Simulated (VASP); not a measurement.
# Mg in VASP: further runs

Mg is run at these levels: r2SCAN, r2SCAN+D3(BJ), PBEsol; tasks: single point.

Program: VASP 6.6.1. These are calculated values, not measurements. Logs are shortened: lines on timing, memory, paths and dates and some standing lists are left out, and cuts for length are marked.

## Step 1: The cell of the first run

It takes space group Im-3m (No. 229, cubic). Conventional cell: a = 3.546 Å, b = 3.546 Å, c = 3.546 Å, α = 90.00°, β = 90.00°, γ = 90.00°. Within 4.0 Å of Mg (site symmetry m-3m) lie 14 Mg at 3.07 to 3.55 Å.

This isn't the form of Mg at room conditions, which is hcp.

## Step 2: Single point, r2SCAN

Contents of POSCAR:

```
Mg
1.0
   -1.7727644967      1.7727644967      1.7727644967
    1.7727644967     -1.7727644967      1.7727644967
    1.7727644967      1.7727644967     -1.7727644967
Mg
1
Direct
    0.0000000000      0.0000000000      0.0000000000
```

Contents of INCAR.step1:

```
ALGO     = Normal         # electronic algorithm
EDIFF    = 1E-4           # SCF threshold, eV
ENCUT    = 520            # plane-wave cutoff, eV
GGA      = PE             # functional
ISMEAR   = 0              # smearing method
LASPH    = True           # aspherical terms in the spheres
LCHARG   = False          # write CHGCAR
LREAL    = False          # projectors in reciprocal space
LWAVE    = True           # write WAVECAR
NBANDS   = 7              # bands
NELM     = 80             # most SCF steps
PREC     = Accurate       # precision mode
SIGMA    = 0.1            # smearing width, eV
```

Contents of INCAR.step2:

```
ALGO     = Normal         # electronic algorithm
EDIFF    = 1E-6           # SCF threshold, eV
ENCUT    = 520            # plane-wave cutoff, eV
ISIF     = 2              # what is computed and relaxed
ISMEAR   = 0              # smearing method
ISTART   = 1            
LASPH    = True           # aspherical terms in the spheres
LCHARG   = True           # write CHGCAR
LELF     = True           # ELF
LMIXTAU  = True         
LREAL    = False          # projectors in reciprocal space
LVHAR    = True         
LWAVE    = False          # write WAVECAR
METAGGA  = R2SCAN         # meta-GGA
NBANDS   = 7              # bands
NELM     = 80             # most SCF steps
PREC     = Accurate       # precision mode
SIGMA    = 0.1            # smearing width, eV
```

Contents of KPOINTS:

```
k-points
0
Gamma
  11 11 11
```

Potentials or basis: VASP PAW PBE potentials, release 64 (Mg).

Command:

```bash
$ cat potpaw_PBE.64/Mg/POTCAR > POTCAR
$ cp INCAR.step1 INCAR
$ mpirun -np 1 vasp_std > vasp.out
$ cp INCAR.step2 INCAR
$ mpirun -np 1 vasp_std > vasp.out
```

OUTCAR:

```text
EDIFF = 1E-6
   ENCUT = 520
   ISIF = 2
   ISMEAR = 0
   ISTART = 1
   LASPH = True
   LREAL = False
   METAGGA = R2SCAN
   NELM = 80
   PREC = Accurate

 ion  position               nearest neighbor table
   1  0.000  0.000  0.000-

  LATTYP: Found a body centered cubic cell.
 ALAT       =     3.5455289934

  Lattice vectors:

 A1 = (  -1.7727644967,   1.7727644967,   1.7727644967)
 A2 = (   1.7727644967,  -1.7727644967,   1.7727644967)
 A3 = (   1.7727644967,   1.7727644967,  -1.7727644967)

Analysis of symmetry for initial positions (statically):
=====================================================================
 Subroutine PRICEL returns:
 Original cell was already a primitive cell.

 Routine SETGRP: Setting up the symmetry group for a
 body centered cubic supercell.

 Subroutine GETGRP returns: Found 48 space group operations
 (whereof 48 operations were pure point group operations)
 out of a pool of 48 trial point group operations.

The static configuration has the point symmetry O_h .

Analysis of symmetry for dynamics (positions and initial velocities):
=====================================================================
 Subroutine PRICEL returns:
 Original cell was already a primitive cell.

 Routine SETGRP: Setting up the symmetry group for a
 body centered cubic supercell.

 Subroutine GETGRP returns: Found 48 space group operations
 (whereof 48 operations were pure point group operations)
 out of a pool of 48 trial point group operations.

The dynamic configuration has the point symmetry O_h .

 Subroutine INISYM returns: Found 48 space group operations
 (whereof 48 operations are pure point group operations),
 and found     1 'primitive' translations

----------------------------------------------------------------------------------------

                                     Primitive cell

  volume of cell :      22.2850

  direct lattice vectors                    reciprocal lattice vectors
    -1.772764497  1.772764497  1.772764497     0.000000000  0.282045360  0.282045360
     1.772764497 -1.772764497  1.772764497     0.282045360  0.000000000  0.282045360
     1.772764497  1.772764497 -1.772764497     0.282045360  0.282045360  0.000000000

  length of vectors
     3.070518178  3.070518178  3.070518178     0.398872373  0.398872373  0.398872373

  position of ions in fractional coordinates (direct lattice)
     0.000000000  0.000000000  0.000000000

  ion indices of the primitive-cell ions
   primitive index   ion index
                 1           1

----------------------------------------------------------------------------------------

 KPOINTS: k-points

Automatic generation of k-mesh.
 Grid dimensions read from file:
 generate k-points for:   11   11   11

 Generating k-lattice:

  Cartesian coordinates                     Fractional coordinates (reciprocal lattice)
     0.000000000  0.025640487  0.025640487     0.090909091  0.000000000  0.000000000
     0.025640487  0.000000000  0.025640487     0.000000000  0.090909091  0.000000000
     0.025640487  0.025640487  0.000000000     0.000000000  0.000000000  0.090909091

  Length of vectors
     0.036261125  0.036261125  0.036261125

  Shift w.r.t. Gamma in fractional coordinates (k-lattice)
     0.000000000  0.000000000  0.000000000

 Subroutine IBZKPT returns following result:
 ===========================================

 Found     56 irreducible k-points:

 Following reciprocal coordinates:
            Coordinates               Weight
  0.000000  0.000000  0.000000      1.000000
  0.090909  0.000000  0.000000     12.000000
  0.181818  0.000000  0.000000     12.000000
  0.272727  0.000000  0.000000     12.000000
  0.363636  0.000000  0.000000     12.000000
  0.454545  0.000000  0.000000     12.000000
[... 16 lines left out ...]
  0.272727  0.181818  0.090909     48.000000
  0.363636  0.181818  0.090909     24.000000
 [... further k-points ...]
   k-points           NKPTS =     56   k-points in BZ     NKDIM =     56   number of bands    NBANDS=      7
   number of dos      NEDOS =    301   number of ions     NIONS =      1
   total plane-waves  NPLWV =  13824
   dimension x,y,z NGX =    24 NGY =   24 NGZ =   24
   dimension x,y,z NGXF=    48 NGYF=   48 NGZF=   48
   ions per type =               1
   NGX,Y,Z   is equivalent  to a cutoff of  12.99, 12.99, 12.99 a.u.
   NGXF,Y,Z  is equivalent  to a cutoff of  25.99, 25.99, 25.99 a.u.
 SYSTEM =  unknown system
   PREC   = accura    normal or accurate (medium, high low for compatibility)
   ISTART =      1    job   : 0-new  1-cont  2-samecut
   ICHARG =      0    charge: 1-file 2-atom 10-const
   ISPIN  =      1    spin polarized calculation?
   LNONCOLLINEAR =      F non collinear calculations
   LSORBIT =      F    spin-orbit coupling
   LASPH  =      T    aspherical Exc in radial PAW
   ENCUT  =  520.0 eV  38.22 Ry    6.18 a.u.   5.71  5.71  5.71*2*pi/ulx,y,z
   NELM   =     80;   NELMIN=  2; NELMDL=  0     # of ELM steps
   EDIFF  = 0.1E-05   stopping-criterion for ELM
   LREAL  =      F    real-space projection
   EDIFFG = 0.1E-04   stopping-criterion for IOM
   NSW    =      0    number of steps for IOM
   IBRION =     -1    ionic relax: 0-MD 1-quasi-New 2-CG
   NFREE  =      0    steps in history (QN), initial steepest desc. (CG)
   ISIF   =      2    stress and relaxation
   ISYM   =      2    0-nonsym 1-usesym 2-fastsym
   POTIM  = 0.5000    time-step for ionic-motion
   TEBEG  =    0.0;   TEEND  =   0.0 temperature during run
   PSTRESS=    0.0 pullay stress
   NELECT =       2.0000    total number of electrons
   NUPDOWN=      -1.0000    fix difference up-down
   EMIN   =  10.00;   EMAX   =-10.00  energy-range for DOS
   EFERMI =   0.00;   METHOD = LEGACY
   ISMEAR =     0;   SIGMA  =   0.10  broadening in eV -4-tet -1-fermi 0-gaus
   EFERMI_NEDOS =   21; number of points for ismear=-14 and -15
   IALGO  =     38    algorithm
   IMIX   =      4    mixing-type and parameters
     AMIX     =   0.40;   BMIX     =  1.00
     AMIX_MAG =   1.60;   BMIX_MAG =  1.00
  volume/ion in A,a.u.               =      22.29       150.39
  Fermi-wavevector in a.u.,A,eV,Ry     =   0.732960  1.385094  7.309469  0.537231
  Thomas-Fermi vector in A             =   1.825552
   LORBIT       =      0    0 simple, 1 ext, 2 COOP (PROOUT), +10 PAW based schemes
   METAGGA = R2SCAN    functional components
   LHFCALC =     F    Hartree Fock is set to
   AEXX    =    0.0000 exact exchange contribution
   IVDW    =     0    specifies the selected vdW correction
   LEPSILON=     F    determine dielectric tensor
   LRPA    =     F    only Hartree local field effects (RPA)
 non-spin polarized calculation
 Gauss-broadening in eV      SIGMA  =   0.10
  energy-cutoff  :      520.00
  volume of cell :       22.29
 maximum number of plane-waves:       615
   NGX = 11   NGY = 11   NGZ = 11

 number of electron       2.0000000 magnetization

 Free energy of the ion-electron system (eV)
  ---------------------------------------------------
  ext. energy  EPLUGINS =         0.00000000
  ---------------------------------------------------
  free energy    TOTEN  =        -4.12764213 eV

  energy without entropy =       -4.12598613  energy(sigma->0) =       -4.12681413

 E-fermi :   2.8823     XC(G=0):  -9.1348

 val. band max:        2.8587974871   @ k =   0.3636   0.1818   0.0909
 cond. band min:       2.9581701032   @ k =  -0.4545   0.4545   0.0909
 fundamental gap:      0.0993726161
 Fermi energy:         2.8822899422

 k-point     1 :       0.0000    0.0000    0.0000
  band No.  band energies     occupation
      1      -4.7112      2.00000
      2      16.9310      0.00000
      3      16.9310      0.00000
      4      16.9310      0.00000
      5      19.1189      0.00000
      6      19.1189      0.00000
      7      19.6359      0.00000

 k-point     2 :       0.0909    0.0000    0.0000
  band No.  band energies     occupation
      1      -4.5002      2.00000
      2      14.7721      0.00000
      3      15.9675      0.00000
      4      16.1606      0.00000
      5      17.6516      0.00000
      6      18.0507      0.00000
      7      19.8276      0.00000

 k-point     3 :       0.1818    0.0000    0.0000
  band No.  band energies     occupation
      1      -3.8699      2.00000
      2      11.3730      0.00000
      3      14.5307      0.00000
      4      15.0288      0.00000
      5      16.1891      0.00000
      6      17.3378      0.00000
      7      20.3692      0.00000

 k-point     4 :       0.2727    0.0000    0.0000
  band No.  band energies     occupation
      1      -2.8287      2.00000
      2       8.1643      0.00000
      3      13.3541      0.00000
      4      14.1134      0.00000
      5      15.0837      0.00000
      6      16.5632      0.00000
      7      21.2975      0.00000

 k-point     5 :       0.3636    0.0000    0.0000
  band No.  band energies     occupation
      1      -1.3921      2.00000
      2       5.2722      0.00000
      3      12.5495      0.00000
      4      13.4934      0.00000
      5      14.3475      0.00000
      6      15.9337      0.00000
      7      22.3310      0.00000
[... 161 lines left out ...]
 k-point    22 :       0.1818    0.1818    0.0909
  band No.  band energies     occupation
      1      -1.1885      2.00000
      2       7.0830      0.00000
      3       7.9573      0.00000
      4      10.3712      0.00000
      5      19.9538      0.00000
      6      20.6016      0.00000
      7      22.3614      0.00000

 k-point    23 :       0.2727    0.1818    0.0909
  band No.  band energies     occupation
      1       0.4122      2.00000
      2       4.7795      0.00000
      3       7.0754      0.00000
      4       9.7297      0.00000
      5      19.8335      0.00000
      6      21.2912      0.00000
      7      22.6577      0.00000

 k-point    24 :       0.3636    0.1818    0.0909
  band No.  band energies     occupation
      1       2.0164      2.00000
      2       2.8588      1.26029
      3       6.8523      0.00000
      4       9.5234      0.00000
      5      19.7025      0.00000
      6      21.4771      0.00000
      7      23.2484      0.00000

 [... further k-points ...]

------------------------ aborting loop because EDIFF is reached ----------------------------------------

  FORCE on cell =-STRESS in cart. coord.  units (eV):
  Direction    XX          YY          ZZ          XY          YZ          ZX
  --------------------------------------------------------------------------------------
  -------------------------------------------------------------------------------------
  Total        0.0111755      0.0111755      0.0111755     -0.0000000     -0.0000000      0.0000000
  in kB        0.8034605      0.8034605      0.8034605     -0.0000000     -0.0000000      0.0000000
  external PRESSURE =       0.8034605 kB  Pullay stress =       0.0000000 kB

 VOLUME and BASIS-vectors are now :
 -----------------------------------------------------------------------------
  energy-cutoff  :      520.00
  volume of cell :       22.29
      direct lattice vectors                 reciprocal lattice vectors
    -1.772764497  1.772764497  1.772764497     0.000000000  0.282045360  0.282045360
     1.772764497 -1.772764497  1.772764497     0.282045360  0.000000000  0.282045360
     1.772764497  1.772764497 -1.772764497     0.282045360  0.282045360  0.000000000

 POSITION                                       TOTAL-FORCE (eV/Angst)
 -----------------------------------------------------------------------------------
      0.00000      0.00000      0.00000         0.000000      0.000000      0.000000
 -----------------------------------------------------------------------------------
    total drift:                                0.000000      0.000000     -0.000000

  FREE ENERGIE OF THE ION-ELECTRON SYSTEM (eV)
  ---------------------------------------------------
  free  energy   TOTEN  =        -4.1276421309 eV

  energy  without entropy=       -4.1259861279  energy(sigma->0) =       -4.12681413
```

It took 20 s on 1 thread of Intel Xeon Platinum 8259CL at 2.50GHz (Skylake/Cascade Lake), shared host; peak memory 0.14 GiB.

What came out:

* Free energy: -4.1276 eV
* Pressure: 0.1 GPa
* Band gap on the k mesh: zero (bands 1 and 2 overlap by 3.10 eV)

Levels at points of the mesh, in eV from the Fermi level:
| k point | band 1 | band 2 | band 3 | band 4 | band 5 | band 6 |
| --- | --- | --- | --- | --- | --- | --- |
| (0.00, 0.00, 0.00) | -7.59 | 14.05 | 14.05 | 14.05 | 16.24 | 16.24 |

Caveat: the PAW data sets were made with another functional, which shifts forces and pressure a little.

[end of part 1 of 2]

The gap in the log of VASP goes by the Fermi energy; the results here count the filled bands.